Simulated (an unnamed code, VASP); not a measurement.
# One calculation of TaSi2, two programs

File POSCAR:

```
TaSi2
1.0
    5.0189659174      0.0000000000      0.0000000000
   -2.5094829587      4.3465519852      0.0000000000
    0.0000000000      0.0000000000      6.2270176254
Ta Si
3 6
Direct
    0.5000000000      0.0000000000      0.0000000000
    0.5000000000      0.5000000000      0.6666666667
    0.0000000000      0.5000000000      0.3333333333
    0.1582725695      0.3165451391      0.0000000000
    0.8417274305      0.1582725695      0.6666666667
    0.6834548609      0.8417274305      0.3333333333
    0.8417274305      0.6834548609      0.0000000000
    0.1582725695      0.8417274305      0.6666666667
    0.3165451391      0.1582725695      0.3333333333
```

The input INCAR.step1:

```
PREC = Accurate
ENCUT = 550
ISMEAR = 0
SIGMA = 0.15
LREAL = F
LASPH = T
NELM = 120
NBANDS = 38
GGA = PE
ALGO = Normal
EDIFF = 1E-5
LWAVE = T
LCHARG = F
GGA_COMPAT = F
```

INCAR.step2

```
PREC = Accurate
ENCUT = 550
EDIFF = 1E-6
ISMEAR = 0
SIGMA = 0.15
LREAL = F
LASPH = T
NELM = 120
ALGO = Normal
ISIF = 2
LWAVE = F
LCHARG = F
METAGGA = R2SCAN
LMIXTAU = T
NBANDS = 38
ISTART = 1
GGA_COMPAT = F
```

Contents of KPOINTS:

```
Automatic mesh
0
Gamma
  12 12 6
```

Input for the unnamed code:

```yaml
crystal:
  lattice:
    - [5.0189659174, 0.0, 0.0]
    - [-2.5094829587, 4.3465519852, 0.0]
    - [0.0, 0.0, 6.2270176254]
  atoms:
    - { symbol: Ta, position: [0.5, 0.0, 0.0] }
    - { symbol: Ta, position: [0.5, 0.5, 0.6666666667] }
    - { symbol: Ta, position: [0.0, 0.5, 0.3333333333] }
    - { symbol: Si, position: [0.1582725695, 0.3165451391, 0.0] }
    - { symbol: Si, position: [0.8417274305, 0.1582725695, 0.6666666667] }
    - { symbol: Si, position: [0.6834548609, 0.8417274305, 0.3333333333] }
    - { symbol: Si, position: [0.8417274305, 0.6834548609, 0.0] }
    - { symbol: Si, position: [0.1582725695, 0.8417274305, 0.6666666667] }
    - { symbol: Si, position: [0.3165451391, 0.1582725695, 0.3333333333] }
basis:
  ecutwfc: 500
kpoints:
  mp_grid: { grid: [12, 12, 6] }
hamiltonian:
  xc: r2scan
scf:
  occupations: { method: gaussian, width: 0.15 }
output:
  forces: true
  stress: true
  eigenvalues: true
```

Change from the starting cell: strain +0.050 along x and y, -0.050 along z, atoms carried along.

Alike in both runs: task single point; functional r2SCAN; k mesh 12 × 12 × 6; occupations gaussian, width 0.15 eV; no spin polarisation.

```csv
,VASP,unnamed code
version,VASP 6.6.1,unnamed code
potentials or method,"VASP PAW PBE potentials, release 64 (Ta_pv, Si)","scalar-relativistic, plane waves, PAW"
plane-wave cutoff (eV),550,500
valence electrons in the cell,57,63
```

VASP gave:

- gap on the k mesh at the Fermi level (eV): none
- pressure (GPa): -3.3
- traceless stress, the component that is largest in VASP (GPa): 21.01
- rms of the force components (eV/Å): 0.100

Question: What did the unnamed code give for the same quantities?

Answer: gap on the k mesh at the Fermi level (eV): none; pressure (GPa): -3.5; traceless stress, the component that is largest in VASP (GPa): 21.16; rms of the force components (eV/Å): 0.096.

VASP's potentials were made for PBE, not for r2SCAN. Atom by atom the forces differ by 0.004 eV/Å (rms over components). A gap of «none» marks a metal or a gap that the smearing closes. With one functional, cell and mesh, what is left measures potentials, basis and numerics. VASP's potentials hold 57 valence electrons a cell and the unnamed code's 63, so a difference there can come from the potentials and not from the codes.

Neither program's run includes spin-orbit coupling.

How long it took:

|  | unnamed code | VASP |
| --- | --- | --- |
| wall time | 32 s | not given |
| run on | 2 threads | 1 core |
| processor | Intel Xeon Platinum 8259CL (Skylake/Cascade Lake) | virtual AMD Turin |
| launch command | `dft run input.yaml --threads 2 --pin off --max-ram 5120MiB --backend cpu --events-out ev --progress --plain --runs-dir out` | `mpirun -np 1 vasp_std > vasp.out` |

Each time is that of a single run on a shared host, so it is rough. A time includes anything else that the run computed. The unnamed code was a development build.
